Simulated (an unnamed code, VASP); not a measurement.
Zr in VASP and in the unnamed code

INCAR

```
SYSTEM = Zr
ALGO = Normal ; EDIFF = 1E-7
EDIFFG = -0.01 ; ENCUT = 500
GGA = PE ; GGA_COMPAT = .False.
IBRION = 2 ; ISIF = 3
ISMEAR = 0 ; KPAR = 8
LASPH = .True. ; LCHARG = .False.
LREAL = .False. ; LWAVE = .False.
NELM = 120 ; NELMIN = 4
NSW = 100 ; PREC = Accurate
SIGMA = 0.1
```

File KPOINTS:

```
k-points
0
Gamma
  20 20 20
  0 0 0
```

POSCAR

```
Zr
1.0
   -2.8067140066      2.8067140066      1.5311143010
    2.8067140066     -2.8067140066      1.5311143010
    2.8067140066      2.8067140066     -1.5311143010
Zr
2
Direct
    0.0000000000      0.0000000000      0.0000000000
    0.7500000000      0.2500000000      0.5000000000
```

Input for the unnamed code:

```yaml
crystal:
  lattice:
    - [-2.8067140066, 2.8067140066, 1.531114301]
    - [2.8067140066, -2.8067140066, 1.531114301]
    - [2.8067140066, 2.8067140066, -1.531114301]
  atoms:
    - { symbol: Zr, position: [0.0, 0.0, 0.0] }
    - { symbol: Zr, position: [0.75, 0.25, 0.5] }
basis:
  ecutwfc: 420
kpoints:
  mp_grid: { grid: [20, 20, 20] }
hamiltonian:
  xc: pbe
scf:
  occupations: { method: gaussian, width: 0.1 }
output:
  forces: true
  stress: true
  eigenvalues: true
relax:
  adjacent_minimum: "off"
  f_tol: 0.01
  max_steps: 80
  cell: { stress_tol: 0.05 }
```

Alike in both runs: task relaxation of cell and atoms; functional PBE; k mesh 20 × 20 × 20; occupations gaussian, width 0.1 eV; no spin polarisation.

```csv
,VASP,unnamed code
version,VASP 6.6.1,unnamed code
potentials or method,"VASP PAW PBE potentials, release 64 (Zr_sv)","scalar-relativistic, plane waves, PAW"
plane-wave cutoff (eV),500,420
valence electrons in the cell,24,24
```

VASP gave:

| Quantity | Value |
| --- | --- |
| gap on the k mesh at the Fermi level, each at its own relaxed structure (eV) | none |
| relaxed volume (Å³/atom) | 23.58 |
| relaxed length of the cell vector where the two differ most in proportion (Å) | 4.210 |

Problem. What did the unnamed code give for the same quantities?

Solution. gap on the k mesh at the Fermi level, each at its own relaxed structure (eV): none; relaxed volume (Å³/atom): 23.57; relaxed length of the cell vector where the two differ most in proportion (Å): 4.209.

A gap of «none» marks a metal or a gap that the smearing closes.
